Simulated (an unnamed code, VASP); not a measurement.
**One calculation of SnTe, two programs**

Contents of INCAR:

```
  ALGO = Normal
  EDIFF = 1E-6
  ENCUT = 500
  GGA = PS
  GGA_COMPAT = F
  ISIF = 2
  ISMEAR = 0
  LASPH = T
  LCHARG = F
  LREAL = F
  LWAVE = F
  NBANDS = 17
  NELM = 120
  PREC = Accurate
  SIGMA = 0.03
```

File KPOINTS:

```
k-points
0
Gamma
  10 10 10
```

Contents of POSCAR:

```
SnTe
1.0
    0.0000000000      3.0775875000      3.3143250000
    3.0775875000      0.0000000000      3.3143250000
    3.0775875000      3.0775875000      0.0000000000
Sn Te
1 1
Direct
    0.0000000000      0.0000000000      0.0000000000
    0.5000000000      0.5000000000      0.5000000000
```

Input for the unnamed code:

```yaml
crystal:
  lattice:
    - [0.0, 3.0775875, 3.314325]
    - [3.0775875, 0.0, 3.314325]
    - [3.0775875, 3.0775875, 0.0]
  atoms:
    - { symbol: Sn, position: [0.0, 0.0, 0.0] }
    - { symbol: Te, position: [0.5, 0.5, 0.5] }
basis:
  ecutwfc: 420
kpoints:
  mp_grid: { grid: [10, 10, 10] }
hamiltonian:
  xc: pbesol
scf:
  occupations: { method: gaussian, width: 0.03 }
output:
  forces: true
  stress: true
  eigenvalues: true
```

Change from the starting cell: strain -0.025 along x and y, +0.050 along z, atoms carried along.

Alike in both runs: task single point; functional PBEsol; k mesh 10 × 10 × 10; occupations gaussian, width 0.03 eV; no spin polarisation.

```csv
,VASP,unnamed code
version,VASP 6.6.1,unnamed code
potentials or method,"VASP PAW PBE potentials, release 64 (Sn_d, Te)","scalar-relativistic, plane waves, PAW"
plane-wave cutoff (eV),500,420
valence electrons in the cell,20,30
```

|  | VASP | unnamed code | unnamed code less VASP |
| --- | --- | --- | --- |
| gap on the k mesh at the Fermi level (eV) | 0.05 | 0.06 | +0.007 |
| least direct gap on the mesh (eV) | 0.40 | 0.40 | -0.003 |
| pressure (GPa) | 0.2 | 0.2 | +0.01 |
| traceless stress, the component that is largest in VASP (GPa) | -5.49 | -5.47 | +0.019 |

VASP's potentials were made for PBE, not for PBEsol. VASP's potentials hold 20 valence electrons a cell and the unnamed code's 30, so a difference there can come from the potentials and not from the codes.

Spin-orbit coupling is off throughout.

Time and hardware:

|  | unnamed code | VASP |
| --- | --- | --- |
| wall time | 5.8 s | not given |
| run on | 1 thread | 1 core |
| processor | Arm Neoverse V2 | AMD EPYC 9R45 (Zen 5) |
| launch command | `dft run input.yaml --threads 1 --pin off --max-ram 2560MiB --backend cpu --events-out ev --progress --plain --runs-dir out` | `mpirun -np 1 vasp_std > vasp.out` |

Each time is that of a single run on a shared host, so it is rough. A time includes anything else that the run computed. The unnamed code was a development build.
